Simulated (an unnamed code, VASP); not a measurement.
**One calculation of TiH4, two programs**

```xyz
5
Lattice="2.9051 0.0000 0.0000 -1.4525 2.5159 0.0000 0.0000 0.0000 6.2749" Properties=species:S:1:pos:R:3 pbc="T T T"
Ti    0.0000    0.0000    0.0000
H     0.0000    1.6772    1.5687
H     0.0000    1.6772    4.7062
H     1.4525    0.8386    1.5687
H     1.4525    0.8386    4.7062
```

Change from the starting cell: ordered vacancies on the cation sites of aluminium diboride (P6/mmm, No. 191).

Alike in both runs: task relaxation of cell and atoms; functional PBE; k mesh 6 × 6 × 4; occupations gaussian, width 0.1 eV; no spin polarisation.

|  | VASP | unnamed code |
| --- | --- | --- |
| version | VASP 6.6.1 | unnamed code |
| potentials or method | VASP PAW PBE potentials, release 64 (Ti_sv, H) | scalar-relativistic, plane waves, PAW |
| plane-wave cutoff (eV) | 600 | 420 |
| valence electrons in the cell | 16 | 16 |

The unnamed code gave:

* gap on the k mesh at the Fermi level, each at its own relaxed structure (eV): none
* relaxed volume (Å³/atom): 6.05
* relaxed length of the cell vector where the two differ most in proportion (Å): 4.083

Q: Which values does VASP return?

A: gap on the k mesh at the Fermi level, each at its own relaxed structure (eV): none; relaxed volume (Å³/atom): 6.04; relaxed length of the cell vector where the two differ most in proportion (Å): 4.092.

A gap of «none» marks a metal or a gap that the smearing closes.

The k mesh is coarse, so the values compare programs but aren't converged. Noted on VASP's run: the volume moved by over 15 %.

Run times:

|  | VASP | unnamed code |
| --- | --- | --- |
| wall time | not given | 14 s |
| run on | 1 core | 1 thread |
| processor | Intel Xeon Platinum 8488C (Sapphire Rapids) | Arm Neoverse V1 |
| launch command | `mpirun -np 1 vasp_std > vasp.out` | `dft run input.yaml --threads 1 --pin off --max-ram 2048MiB --backend cpu --events-out ev --progress --plain --runs-dir out` |

Each run was timed once on a shared host, so it is rough. The unnamed code's time covers its whole relaxation, of 12 steps. The unnamed code was a development build. These times show the scale of the cost.
